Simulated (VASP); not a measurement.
# Al12H3C in VASP: single point with PBE

Aim: the single point of Al12H3C with PBE.

Program: VASP 6.6.1. These are calculated values, not measurements. Logs are shortened: lines on timing, memory, paths and dates and some standing lists are left out, and cuts for length are marked.

**1. The cell of the first run**

The cell holds a slab with vacuum, 16 atoms: a = 5.728 Å, b = 5.728 Å, c = 16.677 Å, α = 90.00°, β = 90.00°, γ = 60.00°.

**2. Single point, PBE**

INCAR

```
SYSTEM = Al12H3C
PREC = Accurate ; ENCUT = 520
EDIFF = 1E-6 ; ISMEAR = -1
SIGMA = 0.05 ; LREAL = .FALSE.
LASPH = .TRUE. ; NELM = 120
ALGO = Normal ; ISIF = 2
LWAVE = .FALSE. ; LCHARG = .FALSE.
GGA = PE ; NBANDS = 36
GGA_COMPAT = .FALSE. ; NELMDL = -8
```

KPOINTS

```
regular mesh
0
G
  3 3 1
  0 0 0
```

POSCAR

```
Al12H3C
1.0
    5.7275650000      0.0000000000      0.0000000000
    2.8637820000      4.9602170000      0.0000000000
    0.0000000000      0.0000000000     16.6765370000
Al C H
12 1 3
Direct
    0.1666666208      0.1666667003      0.0599644878
    0.6666667081      0.1666667003      0.0599644878
    0.1666666712      0.6666665995      0.0599644878
    0.6666667585      0.6666665995      0.0599644878
   -0.1555549575      0.3240805795      0.2006760756
    0.3431775852      0.3256155930      0.2023918995
   -0.1580763747      0.8264154572      0.2038396821
    0.3451036688      0.8253705433      0.2036419192
    0.0164737114     -0.0103049927      0.3413029935
    0.5188419023     -0.0205297470      0.3695978967
    0.0135113430      0.4844767880      0.3404428030
    0.5208554576      0.4805870388      0.3404381857
    0.5187231208     -0.0138747962      0.4903533629
    0.7018734304     -0.0148529792      0.5104199391
    0.3413373697      0.1696847134      0.5129879783
    0.5177543434     -0.1906977054      0.5150066827
```

Potentials or basis: VASP PAW PBE potentials, release 64 (Al, C, H).

On the command line:

```
cat potpaw_PBE.64/Al/POTCAR potpaw_PBE.64/C/POTCAR potpaw_PBE.64/H/POTCAR > POTCAR
mpirun -np 1 vasp_std > vasp.out
```

OUTCAR:

```text
SYSTEM = Al12H3C
   PREC = Accurate
   ENCUT = 520
   EDIFF = 1E-6
   ISMEAR = -1
   LREAL = .FALSE.
   LASPH = .TRUE.
   NELM = 120
   ISIF = 2
   GGA = PE
   NELMDL = -8

 ion  position               nearest neighbor table
   1  0.167  0.167  0.060-   5 2.84   2 2.86   4 2.86   3 2.86   3 2.86   2 2.86   4 2.86   6 2.90
                             8 2.93
   2  0.667  0.167  0.060-   1 2.86   4 2.86   3 2.86   3 2.86   4 2.86   1 2.86   6 2.87   5 2.88
                             7 2.93
   3  0.167  0.667  0.060-   4 2.86   1 2.86   2 2.86   2 2.86   1 2.86   4 2.86   7 2.89   6 2.92
                             8 2.92
   4  0.667  0.667  0.060-   3 2.86   1 2.86   2 2.86   2 2.86   3 2.86   1 2.86   8 2.88   5 2.90
                             7 2.92
   5  0.844  0.324  0.201-  12 2.83   1 2.84  11 2.85   7 2.86   6 2.86   8 2.86   8 2.87   6 2.87
                             7 2.87   9 2.87   2 2.88   4 2.90
   6  0.343  0.326  0.202-  11 2.82  12 2.83   7 2.86   8 2.86   5 2.86   2 2.87   5 2.87   8 2.87
                             7 2.87   1 2.90   3 2.92  10 3.27
   7  0.842  0.826  0.204-   9 2.84  11 2.84   8 2.85   6 2.86   5 2.86   6 2.87   5 2.87   8 2.88
                             3 2.89   4 2.92   2 2.93  10 3.20
   8  0.345  0.825  0.204-   9 2.82   7 2.85  12 2.85   6 2.86   5 2.86   5 2.87   6 2.87   4 2.88
                             7 2.88   3 2.92   1 2.93  10 3.21
   9  0.016  0.990  0.341-   8 2.82  12 2.83  11 2.83   7 2.84   5 2.87  10 2.89  11 2.90  12 2.90
                            10 2.92
  10  0.519  0.979  0.370-  13 2.01  11 2.88   9 2.89  12 2.89  12 2.92   9 2.92  11 2.93   7 3.20
                             8 3.21   6 3.27
  11  0.014  0.484  0.340-   6 2.82   9 2.83  12 2.83   7 2.84   5 2.85  10 2.88  12 2.89   9 2.90
                            10 2.93
  12  0.521  0.481  0.340-   9 2.83   5 2.83  11 2.83   6 2.83   8 2.85  10 2.89  11 2.89   9 2.90
                            10 2.92
  13  0.519  0.986  0.490-  16 1.10  14 1.10  15 1.10  10 2.01
  14  0.702  0.985  0.510-  13 1.10
  15  0.341  0.170  0.513-  13 1.10
  16  0.518  0.809  0.515-  13 1.10

  LATTYP: Found a hexagonal cell.
 ALAT       =     5.7275649303
 C/A-ratio  =     2.9116277516

  Lattice vectors:

 A1 = (  -2.8637820000,  -4.9602170000,   0.0000000000)
 A2 = (   5.7275650000,   0.0000000000,   0.0000000000)
 A3 = (   0.0000000000,   0.0000000000,  16.6765370000)

Analysis of symmetry for initial positions (statically):
=====================================================================
 Subroutine PRICEL returns:
 Original cell was already a primitive cell.

 Routine SETGRP: Setting up the symmetry group for a
 hexagonal supercell.

 Subroutine GETGRP returns: Found  1 space group operations
 (whereof  1 operations were pure point group operations)
 out of a pool of 24 trial point group operations.

The static configuration has the point symmetry C_1 .

Analysis of symmetry for dynamics (positions and initial velocities):
=====================================================================
 Subroutine PRICEL returns:
 Original cell was already a primitive cell.

 Routine SETGRP: Setting up the symmetry group for a
 hexagonal supercell.

 Subroutine GETGRP returns: Found  1 space group operations
 (whereof  1 operations were pure point group operations)
 out of a pool of 24 trial point group operations.

The dynamic configuration has the point symmetry C_1 .

 Subroutine INISYM returns: Found  1 space group operations
 (whereof  1 operations are pure point group operations),
 and found     1 'primitive' translations

----------------------------------------------------------------------------------------

                                     Primitive cell

  volume of cell :     473.7798

  direct lattice vectors                    reciprocal lattice vectors
     5.727565000  0.000000000  0.000000000     0.174594265 -0.100802024  0.000000000
     2.863782000  4.960217000  0.000000000     0.000000000  0.201604083  0.000000000
     0.000000000  0.000000000 16.676537000     0.000000000  0.000000000  0.059964488

  length of vectors
     5.727565000  5.727564930 16.676537000     0.201604081  0.201604083  0.059964488

  position of ions in fractional coordinates (direct lattice)
     0.166666621  0.166666700  0.059964488
     0.666666708  0.166666700  0.059964488
     0.166666671  0.666666599  0.059964488
     0.666666758  0.666666599  0.059964488
     0.844445042  0.324080579  0.200676076
     0.343177585  0.325615593  0.202391900
[... 8 lines left out ...]
     0.341337370  0.169684713  0.512987978
     0.517754343  0.809302295  0.515006683

  ion indices of the primitive-cell ions
   primitive index   ion index
                 1           1
                 2           2
                 3           3
                 4           4
                 5           5
                 6           6
[... 8 lines left out ...]
                15          15
                16          16

----------------------------------------------------------------------------------------

 KPOINTS: regular mesh

Automatic generation of k-mesh.
 Grid dimensions read from file:
 generate k-points for:    3    3    1

 Generating k-lattice:

  Cartesian coordinates                     Fractional coordinates (reciprocal lattice)
     0.058198088 -0.033600675  0.000000000     0.333333333  0.000000000  0.000000000
     0.000000000  0.067201361  0.000000000     0.000000000  0.333333333  0.000000000
     0.000000000  0.000000000  0.059964488     0.000000000  0.000000000  1.000000000

  Length of vectors
     0.067201360  0.067201361  0.059964488

  Shift w.r.t. Gamma in fractional coordinates (k-lattice)
     0.000000000  0.000000000  0.000000000

 Subroutine IBZKPT returns following result:
 ===========================================

 Found      5 irreducible k-points:

 Following reciprocal coordinates:
            Coordinates               Weight
  0.000000  0.000000  0.000000      1.000000
  0.333333  0.000000  0.000000      2.000000
  0.333333  0.333333  0.000000      2.000000
  0.000000  0.333333  0.000000      2.000000
 -0.333333  0.333333  0.000000      2.000000
   k-points           NKPTS =      5   k-points in BZ     NKDIM =      5   number of bands    NBANDS=     36
   number of dos      NEDOS =    301   number of ions     NIONS =     16
   total plane-waves  NPLWV = 290304
   dimension x,y,z NGX =    48 NGY =   48 NGZ =  126
   dimension x,y,z NGXF=    96 NGYF=   96 NGZF=  252
   ions per type =              12   1   3
   NGX,Y,Z   is equivalent  to a cutoff of  13.93, 13.93, 12.56 a.u.
   NGXF,Y,Z  is equivalent  to a cutoff of  27.86, 27.86, 25.12 a.u.
 SYSTEM =  Al12H3C
   PREC   = accura    normal or accurate (medium, high low for compatibility)
   ISTART =      0    job   : 0-new  1-cont  2-samecut
   ICHARG =      2    charge: 1-file 2-atom 10-const
   ISPIN  =      1    spin polarized calculation?
   LNONCOLLINEAR =      F non collinear calculations
   LSORBIT =      F    spin-orbit coupling
   LASPH  =      T    aspherical Exc in radial PAW
   ENCUT  =  520.0 eV  38.22 Ry    6.18 a.u.  10.65 10.65 31.01*2*pi/ulx,y,z
   NELM   =    120;   NELMIN=  2; NELMDL= -8     # of ELM steps
   EDIFF  = 0.1E-05   stopping-criterion for ELM
   LREAL  =      F    real-space projection
   EDIFFG = 0.1E-04   stopping-criterion for IOM
   NSW    =      0    number of steps for IOM
   IBRION =     -1    ionic relax: 0-MD 1-quasi-New 2-CG
   NFREE  =      0    steps in history (QN), initial steepest desc. (CG)
   ISIF   =      2    stress and relaxation
   ISYM   =      2    0-nonsym 1-usesym 2-fastsym
   POTIM  = 0.5000    time-step for ionic-motion
   TEBEG  =    0.0;   TEEND  =   0.0 temperature during run
   PSTRESS=    0.0 pullay stress
   NELECT =      43.0000    total number of electrons
   NUPDOWN=      -1.0000    fix difference up-down
   EMIN   =  10.00;   EMAX   =-10.00  energy-range for DOS
   EFERMI =   0.00;   METHOD = LEGACY
   ISMEAR =    -1;   SIGMA  =   0.05  broadening in eV -4-tet -1-fermi 0-gaus
   EFERMI_NEDOS =   21; number of points for ismear=-14 and -15
   IALGO  =     38    algorithm
   IMIX   =      4    mixing-type and parameters
     AMIX     =   0.40;   BMIX     =  1.00
     AMIX_MAG =   1.60;   BMIX_MAG =  1.00
  volume/ion in A,a.u.               =      29.61       199.83
  Fermi-wavevector in a.u.,A,eV,Ry     =   0.735708  1.390286  7.364374  0.541266
  Thomas-Fermi vector in A             =   1.828970
   LORBIT       =      0    0 simple, 1 ext, 2 COOP (PROOUT), +10 PAW based schemes
   GGA     = PE    functional components
   LHFCALC =     F    Hartree Fock is set to
   AEXX    =    0.0000 exact exchange contribution
   IVDW    =     0    specifies the selected vdW correction
   LEPSILON=     F    determine dielectric tensor
   LRPA    =     F    only Hartree local field effects (RPA)
 non-spin polarized calculation
  energy-cutoff  :      520.00
  volume of cell :      473.78
 maximum number of plane-waves:     12795
 NGX is ok and might be reduce to    42

 number of electron      43.0000001 magnetization

 Free energy of the ion-electron system (eV)
  ---------------------------------------------------
  ext. energy  EPLUGINS =         0.00000000
  ---------------------------------------------------
  free energy    TOTEN  =       -62.02272630 eV

  energy without entropy =      -61.89268998  energy(sigma->0) =      -61.95770814

 E-fermi :   1.0497     XC(G=0):  -5.8661

 val. band max:        1.0352148621   @ k =  -0.3333   0.3333   0.0000
 cond. band min:       1.0621782176   @ k =   0.0000   0.3333   0.0000
 fundamental gap:      0.0269633555
 Fermi energy:         1.0497192417

 k-point     1 :       0.0000    0.0000    0.0000
  band No.  band energies     occupation
      1     -11.1963      2.00000
      2      -9.1078      2.00000
      3      -7.4143      2.00000
      4      -5.0039      2.00000
      5      -4.1840      2.00000
      6      -4.1575      2.00000
[... 25 lines left out ...]
     32       3.9128      0.00000
     33       4.3737      0.00000

 k-point     2 :       0.3333    0.0000    0.0000
  band No.  band energies     occupation
      1     -11.1802      2.00000
      2      -8.4488      2.00000
      3      -6.7813      2.00000
      4      -6.4660      2.00000
      5      -4.8840      2.00000
      6      -4.5791      2.00000
[... 25 lines left out ...]
     32       4.5701      0.00000
     33       4.8091      0.00000

 k-point     3 :       0.3333    0.3333    0.0000
  band No.  band energies     occupation
      1     -11.1802      2.00000
      2      -8.4489      2.00000
      3      -6.7807      2.00000
      4      -6.4667      2.00000
      5      -4.8847      2.00000
      6      -4.5789      2.00000
[... 25 lines left out ...]
     32       4.5601      0.00000
     33       4.8067      0.00000

 k-point     4 :       0.0000    0.3333    0.0000
  band No.  band energies     occupation
      1     -11.1804      2.00000
      2      -8.4490      2.00000
      3      -6.7795      2.00000
      4      -6.4674      2.00000
      5      -4.8836      2.00000
      6      -4.5821      2.00000
[... 25 lines left out ...]
     32       4.5516      0.00000
     33       4.8065      0.00000

 k-point     5 :      -0.3333    0.3333    0.0000
  band No.  band energies     occupation
      1     -11.1724      2.00000
      2      -7.2183      2.00000
      3      -7.1690      2.00000
      4      -7.0099      2.00000
      5      -5.5670      2.00000
      6      -5.4990      2.00000
[... 25 lines left out ...]
     32       4.7295      0.00000
     33       4.7466      0.00000
 [bands above 33 left out]

------------------------ aborting loop because EDIFF is reached ----------------------------------------

  FORCE on cell =-STRESS in cart. coord.  units (eV):
  Direction    XX          YY          ZZ          XY          YZ          ZX
  --------------------------------------------------------------------------------------
  -------------------------------------------------------------------------------------
  Total       -6.1009312     -6.3861492      1.1668822     -0.0272355      0.3059492     -0.2159612
  in kB      -20.6314681    -21.5959875      3.9460359     -0.0921022      1.0346258     -0.7303141
  external PRESSURE =     -12.7604732 kB  Pullay stress =       0.0000000 kB

 VOLUME and BASIS-vectors are now :
 -----------------------------------------------------------------------------
  energy-cutoff  :      520.00
  volume of cell :      473.78
      direct lattice vectors                 reciprocal lattice vectors
     5.727565000  0.000000000  0.000000000     0.174594265 -0.100802024  0.000000000
     2.863782000  4.960217000  0.000000000     0.000000000  0.201604083  0.000000000
     0.000000000  0.000000000 16.676537000     0.000000000  0.000000000  0.059964488

 POSITION                                       TOTAL-FORCE (eV/Angst)
 -----------------------------------------------------------------------------------
      1.43189      0.82670      1.00000        -0.006131     -0.017125     -0.082448
      4.29567      0.82670      1.00000         0.041177     -0.005407     -0.075428
      2.86378      3.30681      1.00000         0.014954     -0.012568      0.037859
      5.72757      3.30681      1.00000         0.020583     -0.048715     -0.068064
      5.76471      1.60751      3.34658        -0.004890      0.008278      0.000574
      2.89806      1.61512      3.37520        -0.005591      0.007599      0.010952
[... 8 lines left out ...]
      2.44097      0.84167      8.55486         0.034891     -0.040287     -0.002379
      5.28314      4.01431      8.58853        -0.054619     -0.085787      0.044105
 -----------------------------------------------------------------------------------
    total drift:                               -0.000041     -0.000036      0.000182

  FREE ENERGIE OF THE ION-ELECTRON SYSTEM (eV)
  ---------------------------------------------------
  free  energy   TOTEN  =       -62.0227262979 eV

  energy  without entropy=      -61.8926899765  energy(sigma->0) =      -61.95770814
```

Run time: 5.1 min. Hardware: 1 thread of Intel Xeon (Emerald Rapids), shared host; peak memory 0.63 GiB.

Results:

```
Free energy            : -62.0227 eV
Largest force          : 0.150 eV/Å
Band gap on the k mesh : zero (an odd number of electrons rules out a gap without spin polarisation)
```

Forces in eV/Å, atoms in the order of the input:
```
Al  -0.006 -0.017 -0.082
Al   0.041 -0.005 -0.075
Al   0.015 -0.013  0.038
Al   0.021 -0.049 -0.068
Al  -0.005  0.008  0.001
Al  -0.006  0.008  0.011
Al  -0.009  0.007  0.013
Al  -0.007  0.003  0.007
Al  -0.025  0.009 -0.019
Al  -0.022  0.019  0.005
Al  -0.014  0.006  0.014
Al  -0.012  0.014  0.013
C    0.032  0.146  0.012
H    0.016 -0.012  0.090
H    0.035 -0.040 -0.002
H   -0.055 -0.086  0.044
```

Levels at points of the mesh, in eV from the Fermi level:
```csv
k point,band 18,band 19,band 20,band 21,band 22,band 23,band 24,band 25
"(0.00, 0.00, 0.00)",-2.39,-2.35,-1.69,-0.28,-0.25,-0.07,-0.05,-0.02
```

Caveat: the k points lie up to 0.42 Å⁻¹ apart, too coarse for converged energies and pressures of a metal; there is no dipole correction, which matters where the two faces differ.

The gap in the log of VASP goes by the Fermi energy; the results here count the filled bands.